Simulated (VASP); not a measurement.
# CdSe in VASP: a series of runs

Runs on CdSe. Level: PBE. Tasks: single point, relaxation of cell and atoms.

All numbers are computed with VASP 6.6.1; they aren't measurements. Logs are shortened: lines on timing, memory, paths and dates and some standing lists are left out, and cuts for length are marked.

### 1 The cell of the first run

Symmetry: I4/mmm, No. 139, tetragonal system. The conventional cell has a = 4.058 Å, b = 4.058 Å, c = 5.720 Å, α = 90.00°, β = 90.00°, γ = 90.00°. Cd (site symmetry 4/mmm) has 6 Se at 2.86 to 2.87 Å within 3.8 Å. Se (site symmetry 4/mmm) has 6 Cd at 2.86 to 2.87 Å within 3.8 Å.

The cell was generated, and may not be a known phase.

### 2 Single point, PBE

INCAR reads:

```
SYSTEM = CdSe
  PREC = Accurate
  ENCUT = 520
  EDIFF = 1E-6
  ISMEAR = 0
  SIGMA = 0.1
  LREAL = .FALSE.
  LASPH = .TRUE.
  NELM = 80
  ALGO = Normal
  ISIF = 2
  LWAVE = .FALSE.
  LCHARG = .FALSE.
  GGA = PE
  NBANDS = 16
```

KPOINTS reads:

```
Automatic mesh
0
G
  6 6 6
  0 0 0
```

POSCAR reads:

```
CdSe
1.0
   -2.0291556872      2.0291556872      2.8601546460
    2.0291556872     -2.0291556872      2.8601546460
    2.0291556872      2.0291556872     -2.8601546460
Cd Se
1 1
Direct
    0.5000000000      0.5000000000      0.0000000000
    0.0000000000      0.0000000000      0.0000000000
```

Potentials or basis: VASP PAW PBE potentials, release 64 (Cd, Se).

Launch:

```
$ cat potpaw_PBE.64/Cd/POTCAR potpaw_PBE.64/Se/POTCAR > POTCAR
$ mpirun -np 1 vasp_std > vasp.out
```

OUTCAR:

```text
SYSTEM = CdSe
   PREC = Accurate
   ENCUT = 520
   EDIFF = 1E-6
   ISMEAR = 0
   LREAL = .FALSE.
   LASPH = .TRUE.
   NELM = 80
   ISIF = 2
   GGA = PE

 ion  position               nearest neighbor table
   1  0.500  0.500  0.000-   2 2.86   2 2.86   2 2.87   2 2.87   2 2.87   2 2.87
   2  0.000  0.000  0.000-   1 2.86   1 2.86   1 2.87   1 2.87   1 2.87   1 2.87

  LATTYP: Found a body centered tetragonal cell.
 ALAT       =     4.0583113744
 C/A-ratio  =     1.4095294235

  Lattice vectors:

 A1 = (  -2.0291556872,   2.0291556872,   2.8601546460)
 A2 = (   2.0291556872,  -2.0291556872,   2.8601546460)
 A3 = (   2.0291556872,   2.0291556872,  -2.8601546460)

Analysis of symmetry for initial positions (statically):
=====================================================================
 Subroutine PRICEL returns:
 Original cell was already a primitive cell.

 Routine SETGRP: Setting up the symmetry group for a
 body centered tetragonal supercell.

 Subroutine GETGRP returns: Found 16 space group operations
 (whereof 16 operations were pure point group operations)
 out of a pool of 16 trial point group operations.

The static configuration has the point symmetry D_4h.

Analysis of symmetry for dynamics (positions and initial velocities):
=====================================================================
 Subroutine PRICEL returns:
 Original cell was already a primitive cell.

 Routine SETGRP: Setting up the symmetry group for a
 body centered tetragonal supercell.

 Subroutine GETGRP returns: Found 16 space group operations
 (whereof 16 operations were pure point group operations)
 out of a pool of 16 trial point group operations.

The dynamic configuration has the point symmetry D_4h.

 Subroutine INISYM returns: Found 16 space group operations
 (whereof 16 operations are pure point group operations),
 and found     1 'primitive' translations

----------------------------------------------------------------------------------------

                                     Primitive cell

  volume of cell :      47.1064

  direct lattice vectors                    reciprocal lattice vectors
    -2.029155687  2.029155687  2.860154646     0.000000000  0.246407904  0.174815722
     2.029155687 -2.029155687  2.860154646     0.246407904  0.000000000  0.174815722
     2.029155687  2.029155687 -2.860154646     0.246407904  0.246407904  0.000000000

  length of vectors
     4.051596007  4.051596007  4.051596007     0.302121485  0.302121485  0.348473400

[... 79 lines left out ...]
   NELM   =     80;   NELMIN=  2; NELMDL= -5     # of ELM steps
   EDIFF  = 0.1E-05   stopping-criterion for ELM
   LREAL  =      F    real-space projection
   EDIFFG = 0.1E-04   stopping-criterion for IOM
   NSW    =      0    number of steps for IOM
   IBRION =     -1    ionic relax: 0-MD 1-quasi-New 2-CG
   NFREE  =      0    steps in history (QN), initial steepest desc. (CG)
   ISIF   =      2    stress and relaxation
   ISYM   =      2    0-nonsym 1-usesym 2-fastsym
   POTIM  = 0.5000    time-step for ionic-motion
   TEBEG  =    0.0;   TEEND  =   0.0 temperature during run
   PSTRESS=    0.0 pullay stress
   NELECT =      18.0000    total number of electrons
   NUPDOWN=      -1.0000    fix difference up-down
   EMIN   =  10.00;   EMAX   =-10.00  energy-range for DOS
   EFERMI =   0.00;   METHOD = LEGACY
   ISMEAR =     0;   SIGMA  =   0.10  broadening in eV -4-tet -1-fermi 0-gaus
   EFERMI_NEDOS =   21; number of points for ismear=-14 and -15
   IALGO  =     38    algorithm
   IMIX   =      4    mixing-type and parameters
     AMIX     =   0.40;   BMIX     =  1.00
     AMIX_MAG =   1.60;   BMIX_MAG =  1.00
  volume/ion in A,a.u.               =      23.55       158.94
  Fermi-wavevector in a.u.,A,eV,Ry     =   1.187970  2.244938 19.201541  1.411273
  Thomas-Fermi vector in A             =   2.324110
   LORBIT       =      0    0 simple, 1 ext, 2 COOP (PROOUT), +10 PAW based schemes
   GGA     = PE    functional components
   LHFCALC =     F    Hartree Fock is set to
   AEXX    =    0.0000 exact exchange contribution
   IVDW    =     0    specifies the selected vdW correction
   LEPSILON=     F    determine dielectric tensor
   LRPA    =     F    only Hartree local field effects (RPA)
 non-spin polarized calculation
 Gauss-broadening in eV      SIGMA  =   0.10
  energy-cutoff  :      520.00
  volume of cell :       47.11
 maximum number of plane-waves:      1301
   NGX = 15   NGY = 15   NGZ = 15

 number of electron      18.0000006 magnetization

 Free energy of the ion-electron system (eV)
  ---------------------------------------------------
  ext. energy  EPLUGINS =         0.00000000
  ---------------------------------------------------
  free energy    TOTEN  =        -5.20099242 eV

  energy without entropy =       -5.19758590  energy(sigma->0) =       -5.19928916

 E-fermi :   2.3616     XC(G=0): -10.0359

 val. band max:        2.2925152613   @ k =   0.1667   0.1667   0.0000
 cond. band min:       2.4436606933   @ k =   0.0000   0.0000   0.0000
 fundamental gap:      0.1511454320
 Fermi energy:         2.3616254112

 k-point     1 :       0.0000    0.0000    0.0000
  band No.  band energies     occupation
      1     -10.6003      2.00000
      2      -5.5965      2.00000
      3      -5.5950      2.00000
      4      -5.5808      2.00000
      5      -5.5808      2.00000
      6      -5.5770      2.00000
[... 433 lines left out ...]
      3      -5.6418      2.00000
      4      -5.6278      2.00000
      5      -5.4945      2.00000
      6      -5.4673      2.00000
[... 8 lines left out ...]
     15      14.3239      0.00000
     16      14.6079      0.00000

 [... further k-points ...]

------------------------ aborting loop because EDIFF is reached ----------------------------------------

  FORCE on cell =-STRESS in cart. coord.  units (eV):
  Direction    XX          YY          ZZ          XY          YZ          ZX
  --------------------------------------------------------------------------------------
  -------------------------------------------------------------------------------------
  Total        0.1324038      0.1324038      0.1950517      0.0000000      0.0000000      0.0000000
  in kB        4.5032992      4.5032992      6.6340710      0.0000000      0.0000000      0.0000000
  external PRESSURE =       5.2135565 kB  Pullay stress =       0.0000000 kB

 VOLUME and BASIS-vectors are now :
 -----------------------------------------------------------------------------
  energy-cutoff  :      520.00
  volume of cell :       47.11
      direct lattice vectors                 reciprocal lattice vectors
    -2.029155687  2.029155687  2.860154646     0.000000000  0.246407904  0.174815722
     2.029155687 -2.029155687  2.860154646     0.246407904  0.000000000  0.174815722
     2.029155687  2.029155687 -2.860154646     0.246407904  0.246407904  0.000000000

 POSITION                                       TOTAL-FORCE (eV/Angst)
 -----------------------------------------------------------------------------------
      0.00000      0.00000      2.86015         0.000000      0.000000      0.000000
      0.00000      0.00000      0.00000        -0.000000     -0.000000     -0.000000
 -----------------------------------------------------------------------------------
    total drift:                                0.000000     -0.000000      0.000000

  FREE ENERGIE OF THE ION-ELECTRON SYSTEM (eV)
  ---------------------------------------------------
  free  energy   TOTEN  =        -5.2009924155 eV

  energy  without entropy=       -5.1975858960  energy(sigma->0) =       -5.19928916
```

OSZICAR:

```text
N       E                     dE             d eps       ncg     rms          rms(c)
DAV:   1     0.101705539900E+03    0.10171E+03   -0.88583E+03   960   0.105E+03
DAV:   2    -0.234804275246E+01   -0.10405E+03   -0.97093E+02  1160   0.252E+02
DAV:   3    -0.561763420385E+01   -0.32696E+01   -0.32639E+01  1168   0.452E+01
DAV:   4    -0.562577282812E+01   -0.81386E-02   -0.81383E-02  1232   0.235E+00
DAV:   5    -0.562580120484E+01   -0.28377E-04   -0.28377E-04  1200   0.130E-01    0.540E+00
DAV:   6    -0.522414445549E+01    0.40166E+00   -0.60569E-01  1216   0.902E+00    0.456E+00
DAV:   7    -0.520150590502E+01    0.22639E-01   -0.11285E-01  1152   0.239E+00    0.217E+00
DAV:   8    -0.520097184013E+01    0.53406E-03   -0.11345E-02  1104   0.122E+00    0.199E-01
DAV:   9    -0.520095735859E+01    0.14482E-04   -0.92577E-04  1224   0.344E-01    0.409E-02
DAV:  10    -0.520098080759E+01   -0.23449E-04   -0.83999E-05  1200   0.120E-01    0.383E-02
DAV:  11    -0.520099220798E+01   -0.11400E-04   -0.14929E-05  1152   0.350E-02    0.122E-02
DAV:  12    -0.520099241546E+01   -0.20748E-06   -0.41897E-07   856   0.768E-03
   1 F= -.52009924E+01 E0= -.51992892E+01  d E =-.340652E-02
```

stdout:

```text
POSCAR found type information on POSCAR CdSe
 POSCAR found :  2 types and       2 ions
 scaLAPACK will be used
 LDA part: xc-table for (Slater+PW92), standard interpolation
 POSCAR, INCAR and KPOINTS ok, starting setup
 FFT: planning ... GRIDC
 FFT: planning ... GRID_SOFT
 FFT: planning ... GRID
 WAVECAR not read
 entering main loop
```

It took 9.8 s on 1 thread of Intel Xeon 6975P-C (Granite Rapids), shared host; peak memory 0.17 GiB.

Results:

```yaml
Free_energy: -5.2010 eV
Pressure: 0.5 GPa
Band_gap_on_the_k_mesh: zero (bands 9 and 10 overlap by 0.42 eV)
```

Levels at points of the mesh, in eV from the Fermi level:
| k point | band 5 | band 6 | band 7 | band 8 | band 9 | band 10 | band 11 | band 12 | band 13 | band 14 |
| --- | --- | --- | --- | --- | --- | --- | --- | --- | --- | --- |
| (0.00, 0.00, 0.00) | -7.94 | -7.94 | -0.66 | -0.64 | -0.64 | 0.08 | 8.62 | 8.62 | 8.64 | 9.75 |
| (0.50, 0.00, 0.00) | -7.80 | -7.80 | -4.99 | -0.09 | -0.07 | 3.00 | 5.23 | 5.25 | 5.94 | 11.24 |
| (0.50, 0.50, 0.00) | -7.75 | -7.26 | -4.15 | -2.11 | -2.08 | -0.47 | 5.44 | 9.73 | 10.29 | 10.37 |
| (0.50, 0.50, 0.50) | -7.75 | -7.26 | -4.15 | -2.11 | -2.11 | -0.49 | 5.42 | 9.76 | 10.31 | 10.31 |

Caveat: semilocal functionals underestimate gaps, and a narrow one can read as zero.

### 3 Single point, PBE

This run uses another cell than the first one, of 23.60 Å³/atom.

INCAR reads:

```
SYSTEM = CdSe
PREC     = Accurate       ! precision mode
ENCUT    = 520            ! plane-wave cutoff, eV
EDIFF    = 1E-6           ! SCF threshold, eV
ISMEAR   = 0              ! smearing method
SIGMA    = 0.1            ! smearing width, eV
LREAL    = .FALSE.        ! projectors in reciprocal space
LASPH    = .TRUE.         ! aspherical terms in the spheres
NELM     = 60             ! most SCF steps
ALGO     = Normal         ! electronic algorithm
ISIF     = 2              ! what is computed and relaxed
LWAVE    = .FALSE.        ! write WAVECAR
LCHARG   = .TRUE.         ! write CHGCAR
GGA      = PE             ! functional
LELF     = .TRUE.         ! ELF
LVHAR    = .TRUE.       
NBANDS   = 16             ! bands
```

KPOINTS reads:

```
regular mesh
0
G
  16 16 16
  0 0 0
```

POSCAR reads:

```
CdSe
1.0
    0.0000000000      2.8685823229      2.8685823229
    2.8685823229      0.0000000000      2.8685823229
    2.8685823229      2.8685823229      0.0000000000
Cd Se
1 1
Direct
    0.5000000000      0.5000000000      0.5000000000
    0.0000000000      0.0000000000      0.0000000000
```

Potentials or basis: VASP PAW PBE potentials, release 64 (Cd, Se).

Launch:

```
$ cat potpaw_PBE.64/Cd/POTCAR potpaw_PBE.64/Se/POTCAR > POTCAR
$ mpirun -np 1 vasp_std > vasp.out
```

OUTCAR:

```text
SYSTEM = CdSe
   PREC = Accurate
   ENCUT = 520
   EDIFF = 1E-6
   ISMEAR = 0
   LREAL = .FALSE.
   LASPH = .TRUE.
   NELM = 60
   ISIF = 2
   GGA = PE

 ion  position               nearest neighbor table
   1  0.500  0.500  0.500-   2 2.87   2 2.87   2 2.87   2 2.87   2 2.87   2 2.87
   2  0.000  0.000  0.000-   1 2.87   1 2.87   1 2.87   1 2.87   1 2.87   1 2.87

  LATTYP: Found a face centered cubic cell.
 ALAT       =     5.7371646458

  Lattice vectors:

 A1 = (   0.0000000000,   2.8685823229,   2.8685823229)
 A2 = (   2.8685823229,   0.0000000000,   2.8685823229)
[... 642 lines left out ...]

  FORCE on cell =-STRESS in cart. coord.  units (eV):
  Direction    XX          YY          ZZ          XY          YZ          ZX
  --------------------------------------------------------------------------------------
  -------------------------------------------------------------------------------------
  Total        0.0971563      0.0971563      0.0971563      0.0000000     -0.0000000      0.0000000
  in kB        3.2972323      3.2972323      3.2972323      0.0000000     -0.0000000      0.0000000
  external PRESSURE =       3.2972323 kB  Pullay stress =       0.0000000 kB

 VOLUME and BASIS-vectors are now :
 -----------------------------------------------------------------------------
  energy-cutoff  :      520.00
  volume of cell :       47.21
      direct lattice vectors                 reciprocal lattice vectors
     0.000000000  2.868582323  2.868582323    -0.174302127  0.174302127  0.174302127
     2.868582323  0.000000000  2.868582323     0.174302127 -0.174302127  0.174302127
     2.868582323  2.868582323  0.000000000     0.174302127  0.174302127 -0.174302127

 POSITION                                       TOTAL-FORCE (eV/Angst)
 -----------------------------------------------------------------------------------
      2.86858      2.86858      2.86858        -0.000000      0.000000      0.000000
      0.00000      0.00000      0.00000         0.000000     -0.000000     -0.000000
 -----------------------------------------------------------------------------------
    total drift:                                0.000000     -0.000000      0.000000

  FREE ENERGIE OF THE ION-ELECTRON SYSTEM (eV)
  ---------------------------------------------------
  free  energy   TOTEN  =        -5.2049515298 eV

  energy  without entropy=       -5.2028787333  energy(sigma->0) =       -5.20391513
```

OSZICAR:

```text
N       E                     dE             d eps       ncg     rms          rms(c)
DAV:   1     0.998913663791E+02    0.99891E+02   -0.89248E+03  4640   0.104E+03
DAV:   2    -0.240706355318E+01   -0.10230E+03   -0.96021E+02  5608   0.251E+02
DAV:   3    -0.562565498295E+01   -0.32186E+01   -0.32128E+01  5536   0.446E+01
DAV:   4    -0.563315098850E+01   -0.74960E-02   -0.74957E-02  5776   0.232E+00
DAV:   5    -0.563317862009E+01   -0.27632E-04   -0.27632E-04  5592   0.128E-01    0.537E+00
DAV:   6    -0.523011096538E+01    0.40307E+00   -0.60285E-01  6104   0.898E+00    0.458E+00
DAV:   7    -0.520544005068E+01    0.24671E-01   -0.12211E-01  5560   0.246E+00    0.214E+00
DAV:   8    -0.520498561081E+01    0.45444E-03   -0.12559E-02  5432   0.134E+00    0.243E-01
DAV:   9    -0.520493277280E+01    0.52838E-04   -0.13130E-03  5752   0.446E-01    0.423E-02
DAV:  10    -0.520493917631E+01   -0.64035E-05   -0.16535E-04  5752   0.161E-01    0.374E-02
DAV:  11    -0.520495177982E+01   -0.12604E-04   -0.29350E-05  5528   0.462E-02    0.172E-02
DAV:  12    -0.520495152979E+01    0.25003E-06   -0.15507E-06  4096   0.122E-02
   1 F= -.52049515E+01 E0= -.52039151E+01  d E =-.207280E-02
```

Run time: 40 s. Hardware: 1 thread of Intel Xeon 6975P-C (Granite Rapids), shared host; peak memory 0.25 GiB.

What came out:

```yaml
Free_energy: -5.2050 eV
Pressure: 0.3 GPa
Band_gap_on_the_k_mesh: zero (bands 9 and 10 overlap by 0.44 eV)
```

Caveat: semilocal functionals underestimate gaps, and a narrow one can read as zero.

[end of part 1 of 2]

The gap in the log of VASP goes by the Fermi energy; the results here count the filled bands.